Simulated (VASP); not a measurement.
# GaN (P6_3mc) in VASP: further runs

Runs on GaN. Level: PBE. Tasks: single point.

Program: VASP 6.6.1. These are calculated values, not measurements. Logs are shortened: lines on timing, memory, paths and dates and some standing lists are left out, and cuts for length are marked.

**1. The cell of the first run**

Symmetry: P6_3mc, No. 186, hexagonal system. Conventional cell: a = 3.190 Å, b = 3.190 Å, c = 5.190 Å, α = 90.00°, β = 90.00°, γ = 120.00°. Ga (site symmetry 3m) has 4 N at 1.95 to 1.96 Å within 2.6 Å. Within 2.6 Å of N (site symmetry 3m) lie 4 Ga at 1.95 to 1.96 Å.

**2. Single point, PBE**

INCAR reads:

```
SYSTEM = GaN
PREC     = Accurate       ! precision mode
ENCUT    = 600            ! plane-wave cutoff, eV
EDIFF    = 1E-6           ! SCF threshold, eV
ISMEAR   = 0              ! smearing method
SIGMA    = 0.02           ! smearing width, eV
LREAL    = .False.        ! projectors in reciprocal space
LASPH    = .True.         ! aspherical terms in the spheres
NELM     = 120            ! most SCF steps
ALGO     = Normal         ! electronic algorithm
ISIF     = 2              ! what is computed and relaxed
LWAVE    = .False.        ! write WAVECAR
LCHARG   = .False.        ! write CHGCAR
GGA      = PE             ! functional
NBANDS   = 26             ! bands
GGA_COMPAT= .False.
```

KPOINTS reads:

```
regular mesh
0
Gamma
  12 12 6
  0 0 0
```

POSCAR reads:

```
GaN
1.0
    3.1900000000      0.0000000000      0.0000000000
   -1.5950000000      2.7626210000      0.0000000000
    0.0000000000      0.0000000000      5.1900000000
Ga N
2 2
Direct
    0.3333333000      0.6666667000      0.0000000000
    0.6666667000      0.3333333000      0.5000000000
    0.3333333000      0.6666667000      0.3770000000
    0.6666667000      0.3333333000      0.8770000000
```

Potentials or basis: VASP PAW PBE potentials, release 64 (Ga_d, N).

Command:

```console
cat potpaw_PBE.64/Ga_d/POTCAR potpaw_PBE.64/N/POTCAR > POTCAR
mpirun -np 1 vasp_std > vasp.out
```

OUTCAR:

```text
SYSTEM = GaN
   PREC = Accurate
   ENCUT = 600
   EDIFF = 1E-6
   ISMEAR = 0
   LREAL = .False.
   LASPH = .True.
   NELM = 120
   ISIF = 2
   GGA = PE

 ion  position               nearest neighbor table
   1  0.333  0.667  0.000-   4 1.95   4 1.95   4 1.95   3 1.96
   2  0.667  0.333  0.500-   3 1.95   3 1.95   3 1.95   4 1.96
   3  0.333  0.667  0.377-   2 1.95   2 1.95   2 1.95   1 1.96
   4  0.667  0.333  0.877-   1 1.95   1 1.95   1 1.95   2 1.96

  LATTYP: Found a hexagonal cell.
 ALAT       =     3.1900000000
 C/A-ratio  =     1.6269592476

  Lattice vectors:

 A1 = (   3.1900000000,   0.0000000000,   0.0000000000)
 A2 = (  -1.5950000000,   2.7626210000,   0.0000000000)
 A3 = (   0.0000000000,   0.0000000000,   5.1900000000)

Analysis of symmetry for initial positions (statically):
=====================================================================
 Subroutine PRICEL returns:
 Original cell was already a primitive cell.

 Routine SETGRP: Setting up the symmetry group for a
 hexagonal supercell.

 Subroutine GETGRP returns: Found 12 space group operations
 (whereof  6 operations were pure point group operations)
 out of a pool of 24 trial point group operations.

The static configuration has the point symmetry C_3v.
 The point group associated with its full space group is C_6v.

Analysis of symmetry for dynamics (positions and initial velocities):
=====================================================================
 Subroutine PRICEL returns:
 Original cell was already a primitive cell.

 Routine SETGRP: Setting up the symmetry group for a
 hexagonal supercell.

 Subroutine GETGRP returns: Found 12 space group operations
 (whereof  6 operations were pure point group operations)
 out of a pool of 24 trial point group operations.

The dynamic configuration has the point symmetry C_3v.
 The point group associated with its full space group is C_6v.

 Subroutine INISYM returns: Found 12 space group operations
 (whereof  6 operations are pure point group operations),
 and found     1 'primitive' translations

----------------------------------------------------------------------------------------

                                     Primitive cell

  volume of cell :      45.7382

  direct lattice vectors                    reciprocal lattice vectors
     3.190000000  0.000000000  0.000000000     0.313479624  0.180987548  0.000000000
    -1.595000000  2.762621000  0.000000000     0.000000000  0.361975095  0.000000000
     0.000000000  0.000000000  5.190000000     0.000000000  0.000000000  0.192678227

  length of vectors
     3.190000000  3.189999967  5.190000000     0.361975092  0.361975095  0.192678227

  position of ions in fractional coordinates (direct lattice)
     0.333333300  0.666666700  0.000000000
     0.666666700  0.333333300  0.500000000
     0.333333300  0.666666700  0.377000000
     0.666666700  0.333333300  0.877000000

  ion indices of the primitive-cell ions
   primitive index   ion index
                 1           1
                 2           2
                 3           3
                 4           4

----------------------------------------------------------------------------------------

 KPOINTS: regular mesh

Automatic generation of k-mesh.
 Grid dimensions read from file:
 generate k-points for:   12   12    6

 Generating k-lattice:

  Cartesian coordinates                     Fractional coordinates (reciprocal lattice)
     0.026123302  0.015082296  0.000000000     0.083333333  0.000000000  0.000000000
     0.000000000  0.030164591  0.000000000     0.000000000  0.083333333  0.000000000
     0.000000000  0.000000000  0.032113038     0.000000000  0.000000000  0.166666667

  Length of vectors
     0.030164591  0.030164591  0.032113038

  Shift w.r.t. Gamma in fractional coordinates (k-lattice)
     0.000000000  0.000000000  0.000000000

 Subroutine IBZKPT returns following result:
 ===========================================

 Found     76 irreducible k-points:

 Following reciprocal coordinates:
            Coordinates               Weight
  0.000000  0.000000  0.000000      1.000000
  0.083333 -0.000000  0.000000      6.000000
  0.166667 -0.000000  0.000000      6.000000
  0.250000 -0.000000  0.000000      6.000000
  0.333333 -0.000000  0.000000      6.000000
  0.416667 -0.000000  0.000000      6.000000
[... 16 lines left out ...]
  0.250000 -0.000000  0.166667     12.000000
  0.333333 -0.000000  0.166667     12.000000
 [... further k-points ...]
   k-points           NKPTS =     76   k-points in BZ     NKDIM =     76   number of bands    NBANDS=     26
   number of dos      NEDOS =    301   number of ions     NIONS =      4
   total plane-waves  NPLWV =  32928
   dimension x,y,z NGX =    28 NGY =   28 NGZ =   42
   dimension x,y,z NGXF=    56 NGYF=   56 NGZF=   84
   ions per type =               2   2
   NGX,Y,Z   is equivalent  to a cutoff of  14.59, 14.59, 13.45 a.u.
   NGXF,Y,Z  is equivalent  to a cutoff of  29.18, 29.18, 26.91 a.u.
 SYSTEM =  GaN
   PREC   = accura    normal or accurate (medium, high low for compatibility)
   ISTART =      0    job   : 0-new  1-cont  2-samecut
   ICHARG =      2    charge: 1-file 2-atom 10-const
   ISPIN  =      1    spin polarized calculation?
   LNONCOLLINEAR =      F non collinear calculations
   LSORBIT =      F    spin-orbit coupling
   LASPH  =      T    aspherical Exc in radial PAW
   ENCUT  =  600.0 eV  44.10 Ry    6.64 a.u.   6.37  6.37 10.37*2*pi/ulx,y,z
   NELM   =    120;   NELMIN=  2; NELMDL= -5     # of ELM steps
   EDIFF  = 0.1E-05   stopping-criterion for ELM
   LREAL  =      F    real-space projection
   EDIFFG = 0.1E-04   stopping-criterion for IOM
   NSW    =      0    number of steps for IOM
   IBRION =     -1    ionic relax: 0-MD 1-quasi-New 2-CG
   NFREE  =      0    steps in history (QN), initial steepest desc. (CG)
   ISIF   =      2    stress and relaxation
   ISYM   =      2    0-nonsym 1-usesym 2-fastsym
   POTIM  = 0.5000    time-step for ionic-motion
   TEBEG  =    0.0;   TEEND  =   0.0 temperature during run
   PSTRESS=    0.0 pullay stress
   NELECT =      36.0000    total number of electrons
   NUPDOWN=      -1.0000    fix difference up-down
   EMIN   =  10.00;   EMAX   =-10.00  energy-range for DOS
   EFERMI =   0.00;   METHOD = LEGACY
   ISMEAR =     0;   SIGMA  =   0.02  broadening in eV -4-tet -1-fermi 0-gaus
   EFERMI_NEDOS =   21; number of points for ismear=-14 and -15
   IALGO  =     38    algorithm
   IMIX   =      4    mixing-type and parameters
     AMIX     =   0.40;   BMIX     =  1.00
     AMIX_MAG =   1.60;   BMIX_MAG =  1.00
  volume/ion in A,a.u.               =      11.43        77.16
  Fermi-wavevector in a.u.,A,eV,Ry     =   1.511527  2.856372 31.085415  2.284714
  Thomas-Fermi vector in A             =   2.621572
   LORBIT       =      0    0 simple, 1 ext, 2 COOP (PROOUT), +10 PAW based schemes
   GGA     = PE    functional components
   LHFCALC =     F    Hartree Fock is set to
   AEXX    =    0.0000 exact exchange contribution
   IVDW    =     0    specifies the selected vdW correction
   LEPSILON=     F    determine dielectric tensor
   LRPA    =     F    only Hartree local field effects (RPA)
 non-spin polarized calculation
 Gauss-broadening in eV      SIGMA  =   0.02
  energy-cutoff  :      600.00
  volume of cell :       45.74
 maximum number of plane-waves:      1550
 NGX is ok and might be reduce to    28

 number of electron      35.9999996 magnetization

 Free energy of the ion-electron system (eV)
  ---------------------------------------------------
  ext. energy  EPLUGINS =         0.00000000
  ---------------------------------------------------
  free energy    TOTEN  =       -24.30929990 eV

  energy without entropy =      -24.30929990  energy(sigma->0) =      -24.30929990

 E-fermi :   5.4477     XC(G=0): -11.6635

 val. band max:        5.3036839197   @ k =   0.0000   0.0000   0.0000
 cond. band min:       7.2124224692   @ k =   0.0000   0.0000   0.0000
 fundamental gap:      1.9087385495
 Fermi energy:         5.4477018651

 k-point     1 :       0.0000    0.0000    0.0000
  band No.  band energies     occupation
      1     -10.6639      2.00000
      2      -9.7469      2.00000
      3      -8.1304      2.00000
      4      -8.1158      2.00000
      5      -8.1158      2.00000
      6      -8.0546      2.00000
[... 18 lines left out ...]
     25      16.9960      0.00000
     26      16.9960      0.00000

 k-point     2 :       0.0833   -0.0000    0.0000
  band No.  band energies     occupation
      1     -10.5957      2.00000
      2      -9.7291      2.00000
      3      -8.1245      2.00000
      4      -8.1057      2.00000
      5      -8.0929      2.00000
      6      -8.0470      2.00000
[... 18 lines left out ...]
     25      16.6494      0.00000
     26      17.1511      0.00000

 k-point     3 :       0.1667   -0.0000    0.0000
  band No.  band energies     occupation
      1     -10.4097      2.00000
      2      -9.6854      2.00000
      3      -8.1006      2.00000
      4      -8.0813      2.00000
      5      -8.0362      2.00000
      6      -8.0062      2.00000
[... 18 lines left out ...]
     25      16.6768      0.00000
     26      17.5133      0.00000

 k-point     4 :       0.2500   -0.0000    0.0000
  band No.  band energies     occupation
      1     -10.1637      2.00000
      2      -9.6373      2.00000
      3      -8.0757      2.00000
      4      -8.0569      2.00000
      5      -7.9920      2.00000
      6      -7.9530      2.00000
[... 18 lines left out ...]
     25      16.7282      0.00000
     26      17.9918      0.00000

 k-point     5 :       0.3333   -0.0000    0.0000
  band No.  band energies     occupation
      1      -9.9413      2.00000
      2      -9.6023      2.00000
      3      -8.0631      2.00000
      4      -8.0446      2.00000
      5      -7.9625      2.00000
      6      -7.9040      2.00000
[... 18 lines left out ...]
     25      16.9026      0.00000
     26      18.4741      0.00000

 k-point     6 :       0.4167   -0.0000    0.0000
  band No.  band energies     occupation
      1      -9.8023      2.00000
      2      -9.5846      2.00000
      3      -8.0638      2.00000
      4      -8.0421      2.00000
      5      -7.9501      2.00000
      6      -7.9010      2.00000
[... 427 lines left out ...]
 k-point    21 :       0.0833   -0.0000    0.1667
  band No.  band energies     occupation
      1     -10.5175      2.00000
      2      -9.7577      2.00000
      3      -8.1153      2.00000
      4      -8.1039      2.00000
      5      -8.0793      2.00000
      6      -8.0531      2.00000
[... 18 lines left out ...]
     25      16.4983      0.00000
     26      16.9068      0.00000

 k-point    22 :       0.1667   -0.0000    0.1667
  band No.  band energies     occupation
      1     -10.3397      2.00000
      2      -9.7067      2.00000
      3      -8.0970      2.00000
      4      -8.0779      2.00000
      5      -8.0391      2.00000
      6      -8.0106      2.00000
[... 18 lines left out ...]
     25      16.2745      0.00000
     26      17.3047      0.00000

 k-point    23 :       0.2500   -0.0000    0.1667
  band No.  band energies     occupation
      1     -10.1074      2.00000
      2      -9.6498      2.00000
      3      -8.0761      2.00000
      4      -8.0506      2.00000
      5      -8.0054      2.00000
      6      -7.9604      2.00000
[... 18 lines left out ...]
     25      16.3951      0.00000
     26      17.8283      0.00000

 k-point    24 :       0.3333   -0.0000    0.1667
  band No.  band energies     occupation
      1      -9.9009      2.00000
      2      -9.6075      2.00000
      3      -8.0676      2.00000
      4      -8.0347      2.00000
      5      -7.9781      2.00000
      6      -7.9122      2.00000
[... 18 lines left out ...]
     25      16.6357      0.00000
     26      18.3938      0.00000

 [... further k-points ...]

------------------------ aborting loop because EDIFF is reached ----------------------------------------

  FORCE on cell =-STRESS in cart. coord.  units (eV):
  Direction    XX          YY          ZZ          XY          YZ          ZX
  --------------------------------------------------------------------------------------
  -------------------------------------------------------------------------------------
  Total        1.4060302      1.4060302      1.5069511      0.0000000      0.0000000      0.0000000
  in kB       49.2522285     49.2522271     52.7874156      0.0000000      0.0000000      0.0000000
  external PRESSURE =      50.4306238 kB  Pullay stress =       0.0000000 kB

 VOLUME and BASIS-vectors are now :
 -----------------------------------------------------------------------------
  energy-cutoff  :      600.00
  volume of cell :       45.74
      direct lattice vectors                 reciprocal lattice vectors
     3.190000000  0.000000000  0.000000000     0.313479624  0.180987548  0.000000000
    -1.595000000  2.762621000  0.000000000     0.000000000  0.361975095  0.000000000
     0.000000000  0.000000000  5.190000000     0.000000000  0.000000000  0.192678227

 POSITION                                       TOTAL-FORCE (eV/Angst)
 -----------------------------------------------------------------------------------
     -0.00000      1.84175      0.00000        -0.000000      0.000000      0.007748
      1.59500      0.92087      2.59500         0.000000     -0.000000      0.007748
     -0.00000      1.84175      1.95663         0.000000      0.000000     -0.007748
      1.59500      0.92087      4.55163        -0.000000     -0.000000     -0.007748
 -----------------------------------------------------------------------------------
    total drift:                               -0.000104      0.000060     -0.000463

  FREE ENERGIE OF THE ION-ELECTRON SYSTEM (eV)
  ---------------------------------------------------
  free  energy   TOTEN  =       -24.3092999005 eV

  energy  without entropy=      -24.3092999005  energy(sigma->0) =      -24.30929990
```

It used 120 s of CPU time on 1 thread of Intel Xeon 8481C (shared host).

What came out:

| Quantity | Value |
| --- | --- |
| Free energy | -24.3093 eV |
| Pressure | 5.0 GPa |
| Largest force | 0.008 eV/Å |
| Band gap on the k mesh | 1.91 eV |

Forces in eV/Å, atoms in the order of the input:
```
Ga   0.000  0.000  0.008
Ga   0.000  0.000  0.008
N    0.000  0.000 -0.008
N    0.000  0.000 -0.008
```

Stress tensor (GPa, compression positive):
```
4.93 0.00 0.00
0.00 4.93 0.00
0.00 0.00 5.28
```

Caveat: the cell stands under pressure.

(Continued in part 2 of 2.)
